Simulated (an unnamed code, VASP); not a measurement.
# One calculation of CsSnI3, two programs

File INCAR:

```
ALGO = Normal
EDIFF = 1E-7
ENCUT = 520
GGA = PE
ISIF = 2
ISMEAR = 0
LASPH = True
LCHARG = False
LREAL = False
LWAVE = False
NBANDS = 30
NELM = 100
PREC = Accurate
SIGMA = 0.03
```

File KPOINTS:

```
k-points
0
Gamma
  6 6 6
```

Contents of POSCAR:

```
CsSnI3
1.0
    6.2057000000      0.0000000000      0.0000000000
    0.0000000000      6.2057000000      0.0000000000
    0.0000000000      0.0000000000      6.0195290000
Cs Sn I
1 1 3
Direct
    0.0000000000      0.0000000000      0.0000000000
    0.5000000000      0.5000000000      0.5000000000
    0.0000000000      0.5000000000      0.5000000000
    0.5000000000      0.0000000000      0.5000000000
    0.5000000000      0.5000000000      0.0000000000
```

Input for the unnamed code:

```yaml
crystal:
  lattice:
    - [6.2057, 0.0, 0.0]
    - [0.0, 6.2057, 0.0]
    - [0.0, 0.0, 6.019529]
  atoms:
    - { symbol: Cs, position: [0.0, 0.0, 0.0] }
    - { symbol: Sn, position: [0.5, 0.5, 0.5] }
    - { symbol: I, position: [0.0, 0.5, 0.5] }
    - { symbol: I, position: [0.5, 0.0, 0.5] }
    - { symbol: I, position: [0.5, 0.5, 0.0] }
basis:
  ecutwfc: 420
kpoints:
  mp_grid: { grid: [6, 6, 6] }
hamiltonian:
  xc: pbe
scf:
  occupations: { method: gaussian, width: 0.03 }
output:
  forces: true
  stress: true
  eigenvalues: true
```

Change from the starting cell: strain +0.000 along x and y, -0.030 along z, atoms carried along.

Alike in both runs: task single point; functional PBE; k mesh 6 × 6 × 6; occupations gaussian, width 0.03 eV; no spin polarisation.

|  | VASP | unnamed code |
| --- | --- | --- |
| version | VASP 6.6.1 | unnamed code |
| potentials or method | VASP PAW PBE potentials, release 64 (Cs_sv, Sn_d, I) | scalar-relativistic, plane waves, PAW |
| plane-wave cutoff (eV) | 520 | 420 |
| valence electrons in the cell | 44 | 74 |

```tsv
	VASP	unnamed code	unnamed code less VASP
gap on the k mesh at the Fermi level (eV)	0.08	0.09	+0.006
least direct gap on the mesh (eV)	0.08	0.09	+0.006
pressure (GPa)	1.3	1.3	0.00
traceless stress, the component that is largest in VASP (GPa)	0.89	0.89	-0.001
```

With one functional, cell and mesh, what is left measures potentials, basis and numerics. VASP's potentials hold 44 valence electrons a cell and the unnamed code's 74, so a difference there can come from the potentials and not from the codes.

Neither program's run includes spin-orbit coupling.

Cost of the runs:

|  | unnamed code | VASP |
| --- | --- | --- |
| wall time | 28 s | not given |
| run on | 1 thread | 1 core |
| processor | Arm Neoverse V1 | virtual AMD Turin |
| launch command | `dft run input.yaml --threads 1 --pin off --max-ram 2560MiB --backend cpu --events-out ev --progress --plain --runs-dir out` | `mpirun -np 1 vasp_std > vasp.out` |

Each run was timed once on a shared host, so it is rough. A time includes anything else that the run computed. The unnamed code was a development build. These times show the scale of the cost.
